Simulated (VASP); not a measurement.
# Tl (Im-3m) in VASP: settings compared

Tl is run at these levels: r2SCAN, PBEsol; tasks: single point.

All numbers are computed with VASP 6.6.1; they aren't measurements. Logs are shortened: lines on timing, memory, paths and dates and some standing lists are left out, and cuts for length are marked.

## Step 1: The cell of the first run

The structure is cubic, space group Im-3m (No. 229). The conventional cell has a = 3.912 Å, b = 3.912 Å, c = 3.912 Å, α = 90.00°, β = 90.00°, γ = 90.00°. Within 4.5 Å of Tl (site symmetry m-3m) lie 14 Tl at 3.39 to 3.91 Å.

This isn't the form of Tl at room conditions, which is hcp.

## Step 2: Single point, r2SCAN, non-collinear spin, zero start, spin-orbit coupling

POSCAR reads:

```
Tl
1.0
   -1.9559951735      1.9559951735      1.9559951735
    1.9559951735     -1.9559951735      1.9559951735
    1.9559951735      1.9559951735     -1.9559951735
Tl
1
Direct
    0.0000000000      0.0000000000      0.0000000000
```

INCAR.step1 reads:

```
SYSTEM = Tl
PREC = Accurate
ENCUT = 520
ISMEAR = -1
SIGMA = 0.05
LREAL = .False.
LASPH = .True.
NELM = 150
MAGMOM = 0 0 0
LSORBIT = .True.
GGA_COMPAT = .False.
NBANDS = 24
GGA = PE
ALGO = Normal
EDIFF = 1E-4
LWAVE = .True.
LCHARG = .False.
```

INCAR.step2 reads:

```
SYSTEM = Tl
PREC = Accurate
ENCUT = 520
EDIFF = 1E-7
ISMEAR = -1
SIGMA = 0.05
LREAL = .False.
LASPH = .True.
NELM = 150
ALGO = Normal
ISIF = 2
LWAVE = .False.
LCHARG = .True.
MAGMOM = 0 0 0
LORBIT = 11
LSORBIT = .True.
GGA_COMPAT = .False.
LORBMOM = .True.
METAGGA = R2SCAN
LMIXTAU = .True.
LVHAR = .True.
NBANDS = 24
ISTART = 1
```

KPOINTS reads:

```
Automatic mesh
0
Gamma
  10 10 10
  0 0 0
```

Potentials or basis: VASP PAW PBE potentials, release 64 (Tl_d).

The run is started by

```
$ cat potpaw_PBE.64/Tl_d/POTCAR > POTCAR
$ cp INCAR.step1 INCAR
$ mpirun -np 1 vasp_ncl > vasp.out
$ cp INCAR.step2 INCAR
$ mpirun -np 1 vasp_ncl > vasp.out
```

OUTCAR:

```text
SYSTEM = Tl
   PREC = Accurate
   ENCUT = 520
   EDIFF = 1E-7
   ISMEAR = -1
   LREAL = .False.
   LASPH = .True.
   NELM = 150
   ISIF = 2
   LORBIT = 11
   LSORBIT = .True.
   METAGGA = R2SCAN
   ISTART = 1

 ion  position               nearest neighbor table
   1  0.000  0.000  0.000-

  LATTYP: Found a body centered cubic cell.
 ALAT       =     3.9119903470

  Lattice vectors:

 A1 = (  -1.9559951735,   1.9559951735,   1.9559951735)
 A2 = (   1.9559951735,  -1.9559951735,   1.9559951735)
 A3 = (   1.9559951735,   1.9559951735,  -1.9559951735)

Analysis of symmetry for initial positions (statically):
=====================================================================
 Subroutine PRICEL returns:
 Original cell was already a primitive cell.

 Routine SETGRP: Setting up the symmetry group for a
 body centered cubic supercell.

 Subroutine GETGRP returns: Found 48 space group operations
 (whereof 48 operations were pure point group operations)
 out of a pool of 48 trial point group operations.

The static configuration has the point symmetry O_h .

Analysis of symmetry for dynamics (positions and initial velocities):
=====================================================================
 Subroutine PRICEL returns:
 Original cell was already a primitive cell.

 Routine SETGRP: Setting up the symmetry group for a
 body centered cubic supercell.

 Subroutine GETGRP returns: Found 48 space group operations
 (whereof 48 operations were pure point group operations)
 out of a pool of 48 trial point group operations.

The dynamic configuration has the point symmetry O_h .

Analysis of structural, dynamic, and magnetic symmetry:
=====================================================================
 Subroutine PRICEL returns:
 Original cell was already a primitive cell.

 Routine SETGRP: Setting up the symmetry group for a
 body centered cubic supercell.

 Subroutine GETGRP returns: Found 48 space group operations
 (whereof 48 operations were pure point group operations)
 out of a pool of 48 trial point group operations.

The overall configuration has the point symmetry O_h .

 Subroutine INISYM returns: Found 48 space group operations
 (whereof 48 operations are pure point group operations),
 and found     1 'primitive' translations

----------------------------------------------------------------------------------------

                                     Primitive cell

  volume of cell :      29.9339

  direct lattice vectors                    reciprocal lattice vectors
    -1.955995174  1.955995174  1.955995174     0.000000000  0.255624353  0.255624353
     1.955995174 -1.955995174  1.955995174     0.255624353  0.000000000  0.255624353
     1.955995174  1.955995174 -1.955995174     0.255624353  0.255624353  0.000000000

  length of vectors
     3.387883020  3.387883020  3.387883020     0.361507426  0.361507426  0.361507426

  position of ions in fractional coordinates (direct lattice)
     0.000000000  0.000000000  0.000000000

  ion indices of the primitive-cell ions
   primitive index   ion index
                 1           1

----------------------------------------------------------------------------------------

 KPOINTS: Automatic mesh

Automatic generation of k-mesh.
 Grid dimensions read from file:
 generate k-points for:   10   10   10

 Generating k-lattice:

  Cartesian coordinates                     Fractional coordinates (reciprocal lattice)
     0.000000000  0.025562435  0.025562435     0.100000000  0.000000000  0.000000000
     0.025562435  0.000000000  0.025562435     0.000000000  0.100000000  0.000000000
     0.025562435  0.025562435  0.000000000     0.000000000  0.000000000  0.100000000

  Length of vectors
     0.036150743  0.036150743  0.036150743

  Shift w.r.t. Gamma in fractional coordinates (k-lattice)
     0.000000000  0.000000000  0.000000000

 Subroutine IBZKPT returns following result:
 ===========================================

 Found     47 irreducible k-points:

 Following reciprocal coordinates:
            Coordinates               Weight
  0.000000  0.000000  0.000000      1.000000
  0.100000  0.000000  0.000000     12.000000
  0.200000  0.000000  0.000000     12.000000
  0.300000  0.000000  0.000000     12.000000
  0.400000  0.000000  0.000000     12.000000
  0.500000  0.000000  0.000000      6.000000
[... 16 lines left out ...]
  0.300000  0.300000  0.100000      8.000000
 -0.300000  0.300000  0.100000     24.000000
 [... further k-points ...]
   k-points           NKPTS =     47   k-points in BZ     NKDIM =     47   number of bands    NBANDS=     24
   number of dos      NEDOS =    301   number of ions     NIONS =      1
   total plane-waves  NPLWV =  21952
   dimension x,y,z NGX =    28 NGY =   28 NGZ =   28
   dimension x,y,z NGXF=    56 NGYF=   56 NGZF=   56
   ions per type =               1
   NGX,Y,Z   is equivalent  to a cutoff of  13.74, 13.74, 13.74 a.u.
   NGXF,Y,Z  is equivalent  to a cutoff of  27.48, 27.48, 27.48 a.u.
 SYSTEM =  Tl
   PREC   = accura    normal or accurate (medium, high low for compatibility)
   ISTART =      1    job   : 0-new  1-cont  2-samecut
   ICHARG =      0    charge: 1-file 2-atom 10-const
   ISPIN  =      1    spin polarized calculation?
   LNONCOLLINEAR =      T non collinear calculations
   LSORBIT =      T    spin-orbit coupling
   LASPH  =      T    aspherical Exc in radial PAW
   ENCUT  =  520.0 eV  38.22 Ry    6.18 a.u.   6.30  6.30  6.30*2*pi/ulx,y,z
   NELM   =    150;   NELMIN=  2; NELMDL=  0     # of ELM steps
   EDIFF  = 0.1E-06   stopping-criterion for ELM
   LREAL  =      F    real-space projection
   EDIFFG = 0.1E-05   stopping-criterion for IOM
   NSW    =      0    number of steps for IOM
   IBRION =     -1    ionic relax: 0-MD 1-quasi-New 2-CG
   NFREE  =      0    steps in history (QN), initial steepest desc. (CG)
   ISIF   =      2    stress and relaxation
   ISYM   =      2    0-nonsym 1-usesym 2-fastsym
   POTIM  = 0.5000    time-step for ionic-motion
   TEBEG  =    0.0;   TEEND  =   0.0 temperature during run
   PSTRESS=    0.0 pullay stress
   NELECT =      13.0000    total number of electrons
   NUPDOWN=      -1.0000    fix difference up-down
   EMIN   =  10.00;   EMAX   =-10.00  energy-range for DOS
   EFERMI =   0.00;   METHOD = LEGACY
   ISMEAR =    -1;   SIGMA  =   0.05  broadening in eV -4-tet -1-fermi 0-gaus
   EFERMI_NEDOS =   21; number of points for ismear=-14 and -15
   IALGO  =     38    algorithm
   IMIX   =      4    mixing-type and parameters
     AMIX     =   0.40;   BMIX     =  1.00
     AMIX_MAG =   1.60;   BMIX_MAG =  1.00
  volume/ion in A,a.u.               =      29.93       202.00
  Fermi-wavevector in a.u.,A,eV,Ry     =   1.239752  2.342792 20.911953  1.536985
  Thomas-Fermi vector in A             =   2.374222
   LORBIT       =     11    0 simple, 1 ext, 2 COOP (PROOUT), +10 PAW based schemes
   METAGGA = R2SCAN    functional components
   LHFCALC =     F    Hartree Fock is set to
   AEXX    =    0.0000 exact exchange contribution
   IVDW    =     0    specifies the selected vdW correction
   LEPSILON=     F    determine dielectric tensor
   LRPA    =     F    only Hartree local field effects (RPA)
  energy-cutoff  :      520.00
  volume of cell :       29.93
 maximum number of plane-waves:      1636
 NGX is ok and might be reduce to    28

 number of electron      13.0000004 magnetization       0.0000000     -0.0000000     -0.0000000

 number of electron      13.0000004 magnetization       0.0000000      0.0000000      0.0000000

 number of electron      13.0000004 magnetization      -0.0000000     -0.0000000     -0.0000000

 number of electron      13.0000004 magnetization       0.0000000     -0.0000000      0.0000000

 Free energy of the ion-electron system (eV)
  ---------------------------------------------------
  ext. energy  EPLUGINS =         0.00000000
  ---------------------------------------------------
  free energy    TOTEN  =       -53.47759766 eV

  energy without entropy =      -53.47556694  energy(sigma->0) =      -53.47658230

 E-fermi :   5.8866     XC(G=0): -10.5590

 val. band max:        5.8636410285   @ k =  -0.4000   0.4000   0.2000
 cond. band min:       6.2153748306   @ k =  -0.4000   0.5000   0.3000
 fundamental gap:      0.3517338021
 Fermi energy:         5.8866258642

 k-point     1 :       0.0000    0.0000    0.0000
  band No.  band energies     occupation
      1      -7.2657      1.00000
      2      -7.2657      1.00000
      3      -7.2657      1.00000
      4      -7.2657      1.00000
      5      -5.2609      1.00000
      6      -5.2609      1.00000
[... 16 lines left out ...]
     23      19.0245      0.00000
     24      19.0245      0.00000

 k-point     2 :       0.1000    0.0000    0.0000
  band No.  band energies     occupation
      1      -7.2637      1.00000
      2      -7.2637      1.00000
      3      -7.2502      1.00000
      4      -7.2502      1.00000
      5      -5.2413      1.00000
      6      -5.2413      1.00000
[... 16 lines left out ...]
     23      18.9922      0.00000
     24      18.9922      0.00000

 k-point     3 :       0.2000    0.0000    0.0000
  band No.  band energies     occupation
      1      -7.2606      1.00000
      2      -7.2606      1.00000
      3      -7.2173      1.00000
      4      -7.2173      1.00000
      5      -5.1947      1.00000
      6      -5.1947      1.00000
[... 16 lines left out ...]
     23      19.5099      0.00000
     24      19.5099      0.00000
[... 514 lines left out ...]
 k-point    23 :       0.3000    0.3000    0.1000
  band No.  band energies     occupation
      1      -7.2233      1.00000
      2      -7.2233      1.00000
      3      -7.1542      1.00000
      4      -7.1542      1.00000
      5      -5.1297      1.00000
      6      -5.1297      1.00000
[... 16 lines left out ...]
     23      23.1319      0.00000
     24      23.1319      0.00000

 k-point    24 :      -0.3000    0.3000    0.1000
  band No.  band energies     occupation
      1      -7.2439      1.00000
      2      -7.2439      1.00000
      3      -7.1859      1.00000
      4      -7.1859      1.00000
      5      -5.1427      1.00000
      6      -5.1427      1.00000
[... 16 lines left out ...]
     23      18.9050      0.00000
     24      18.9050      0.00000

 [... further k-points ...]

------------------------ aborting loop because EDIFF is reached ----------------------------------------

  FORCE on cell =-STRESS in cart. coord.  units (eV):
  Direction    XX          YY          ZZ          XY          YZ          ZX
  --------------------------------------------------------------------------------------
  -------------------------------------------------------------------------------------
  Total       -0.0580008     -0.0580008     -0.0580008      0.0000000      0.0000000      0.0000000
  in kB       -3.1044236     -3.1044236     -3.1044236      0.0000000      0.0000000      0.0000000
  external PRESSURE =      -3.1044236 kB  Pullay stress =       0.0000000 kB

 VOLUME and BASIS-vectors are now :
 -----------------------------------------------------------------------------
  energy-cutoff  :      520.00
  volume of cell :       29.93
      direct lattice vectors                 reciprocal lattice vectors
    -1.955995174  1.955995174  1.955995174     0.000000000  0.255624353  0.255624353
     1.955995174 -1.955995174  1.955995174     0.255624353  0.000000000  0.255624353
     1.955995174  1.955995174 -1.955995174     0.255624353  0.255624353  0.000000000

 POSITION                                       TOTAL-FORCE (eV/Angst)
 -----------------------------------------------------------------------------------
      0.00000      0.00000      0.00000         0.000000     -0.000000      0.000000
 -----------------------------------------------------------------------------------
    total drift:                               -0.000000     -0.000000     -0.000000

  FREE ENERGIE OF THE ION-ELECTRON SYSTEM (eV)
  ---------------------------------------------------
  free  energy   TOTEN  =       -53.4775976647 eV

  energy  without entropy=      -53.4755669357  energy(sigma->0) =      -53.47658230

 orbital moment (x)

 # of ion     p       d       tot
 ----------------------------------------
  1        -0.000   0.000   0.000
 ----------------------------------------
           -0.000   0.000   0.000

 orbital moment (y)

 # of ion     p       d       tot
 ----------------------------------------
  1         0.000  -0.000  -0.000
 ----------------------------------------
            0.000  -0.000  -0.000

 orbital moment (z)

 # of ion     p       d       tot
 ----------------------------------------
  1         0.000  -0.000   0.000
 ----------------------------------------
            0.000  -0.000   0.000

 Spin-Orbit-Coupling matrix elements

 Ion:    1  E_soc:     -0.6088897
 l=   1
     0.0000000    -0.0541752    -0.0541752
    -0.0541752     0.0000000    -0.0541752
    -0.0541752    -0.0541752     0.0000000
 l=   2
     0.0000000    -0.0091837     0.0000000    -0.0091837    -0.0381226
    -0.0091837     0.0000000    -0.0285920    -0.0091837    -0.0095307
     0.0000000    -0.0285920     0.0000000    -0.0285920     0.0000000
    -0.0091837    -0.0091837    -0.0285920     0.0000000    -0.0095307
    -0.0381226    -0.0095307     0.0000000    -0.0095307     0.0000000
 l=   3
     0.0000000     0.0000000     0.0000000     0.0000000     0.0000000     0.0000000     0.0000000
     0.0000000     0.0000000     0.0000000     0.0000000     0.0000000     0.0000000     0.0000000
     0.0000000     0.0000000     0.0000000     0.0000000     0.0000000     0.0000000     0.0000000
     0.0000000     0.0000000     0.0000000     0.0000000     0.0000000     0.0000000     0.0000000
     0.0000000     0.0000000     0.0000000     0.0000000     0.0000000     0.0000000     0.0000000
     0.0000000     0.0000000     0.0000000     0.0000000     0.0000000     0.0000000     0.0000000
     0.0000000     0.0000000     0.0000000     0.0000000     0.0000000     0.0000000     0.0000000

 total charge

# of ion       s       p       d       tot
------------------------------------------
    1        1.186   0.393   9.624  11.203

 magnetization (x)

# of ion       s       p       d       tot
------------------------------------------
    1       -0.000   0.000  -0.000  -0.000

 magnetization (y)

# of ion       s       p       d       tot
------------------------------------------
    1        0.000   0.000   0.000   0.000

 magnetization (z)

# of ion       s       p       d       tot
------------------------------------------
    1        0.000   0.000  -0.000   0.000
```

Wall time 3.7 min (1 thread of Intel Xeon 6975P-C (Granite Rapids), shared host); peak memory 0.3 GiB.

What came out:

```
Free energy                                           : -53.4776 eV
Pressure                                              : -0.3 GPa
Net moment                                            : 0.00 μB per cell
Valence electrons inside the program's atomic spheres : Tl 11.20
```

Moments on the atoms (μB; x, y, z):
```
Tl  0.00 0.00 0.00
```

Caveat: the PAW data sets were made with another functional, which shifts forces and pressure a little.

## Step 3: Single point, PBEsol

INCAR reads:

```
SYSTEM = Tl
ALGO = Normal
EDIFF = 1E-7
ENCUT = 520
GGA = PS
ISIF = 2
ISMEAR = -1
LASPH = .TRUE.
LCHARG = .TRUE.
LELF = .TRUE.
LREAL = .FALSE.
LVHAR = .TRUE.
LWAVE = .FALSE.
NBANDS = 20
NELM = 80
PREC = Accurate
SIGMA = 0.05
```

KPOINTS reads:

```
k-points
0
G
  10 10 10
  0 0 0
```

POSCAR reads:

```
Tl
1.0
    3.9119903500      0.0000000000      0.0000000000
    0.0000000000      3.9119903500      0.0000000000
    0.0000000000      0.0000000000      3.9119903500
Tl
2
Direct
    0.0000000000      0.0000000000      0.0000000000
    0.5000000000      0.5000000000      0.5000000000
```

Potentials or basis: VASP PAW PBE potentials, release 64 (Tl_d).

The run is started by

```
$ cat potpaw_PBE.64/Tl_d/POTCAR > POTCAR
$ mpirun -np 1 vasp_std > vasp.out
```

Run time: 49 s. Hardware: 1 thread of Intel Xeon Platinum 8488C (Sapphire Rapids), shared host; peak memory 0.2 GiB.

Results (log left out):

```yaml
Free_energy: -5.2610 eV
Pressure: -1.7 GPa
Band_gap_on_the_k_mesh: zero (bands 13 and 14 overlap by 6.13 eV)
```

Levels at points of the mesh, in eV from the Fermi level:
| k point | band 9 | band 10 | band 11 | band 12 | band 13 | band 14 | band 15 | band 16 | band 17 | band 18 |
| --- | --- | --- | --- | --- | --- | --- | --- | --- | --- | --- |
| (0.00, 0.00, 0.00) | -10.88 | -10.88 | -9.68 | -1.76 | 1.50 | 1.50 | 1.50 | 6.42 | 6.42 | 10.44 |
| (0.50, 0.00, 0.00) | -11.18 | -11.18 | -6.93 | -6.93 | 3.63 | 3.63 | 4.82 | 4.82 | 4.82 | 4.82 |
| (0.50, 0.50, 0.00) | -10.82 | -10.82 | -4.97 | -4.97 | -2.50 | -2.50 | 5.71 | 5.71 | 7.08 | 7.08 |
| (0.50, 0.50, 0.50) | -11.07 | -11.07 | -4.20 | -4.20 | 0.82 | 0.82 | 0.82 | 0.82 | 0.82 | 0.82 |

Caveat: the PAW data sets were made with another functional, which shifts forces and pressure a little; spin-orbit coupling is left out, which moves the levels of the heavy elements.

The gap in the log of VASP goes by the Fermi energy; the results here count the filled bands.